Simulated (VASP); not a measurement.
A run of VASP 6.6.1 is set up as follows.

File INCAR:

```
SYSTEM = BN
ALGO = Normal ; EDIFF = 1E-6
ENCUT = 600 ; GGA = CA
GGA_COMPAT = .FALSE. ; ISIF = 2
ISMEAR = 0 ; LASPH = .TRUE.
LCHARG = .TRUE. ; LELF = .TRUE.
LREAL = .FALSE. ; LVHAR = .TRUE.
LWAVE = .FALSE. ; NBANDS = 11
NELM = 120 ; PREC = Accurate
SIGMA = 0.02
```

KPOINTS

```
k-points
0
G
  9 9 9
  0 0 0
```

File POSCAR:

```
BN
1.0
   -0.0190923144      1.7887112030      1.7887112030
    1.7887112030     -0.0190923144      1.7887112030
    1.7887112030      1.7887112030     -0.0190923144
B N
1 1
Direct
   -0.0001535215     -0.0001535215     -0.0001535215
    0.2501535215      0.2501535215      0.2501535215
```

Potentials or basis: VASP PAW LDA potentials, release 64 (B, N).

The run is started by

```console
$ cat potpaw_LDA.64/B/POTCAR potpaw_LDA.64/N/POTCAR > POTCAR
$ mpirun -np 1 vasp_std > vasp.out
```

Task: Predict the band gap on the k mesh.

Result: 4.46 eV (least direct gap 8.56 eV).

Task: What does it give for the pressure?

Result: -4.4 GPa.

Forces on the atoms (eV/Å):
```
B   -0.003 -0.003 -0.003
N    0.003  0.003  0.003
```

Caveat: the cell differs from its parent crystal (strained cell); the cell stands under tension. A k mesh can miss the band edges.

The LDA single point behind this (2 atoms in its input) took 10 s of wall time on one MPI rank of Intel Xeon 8481C. The host was shared with other jobs, which can slow a run.
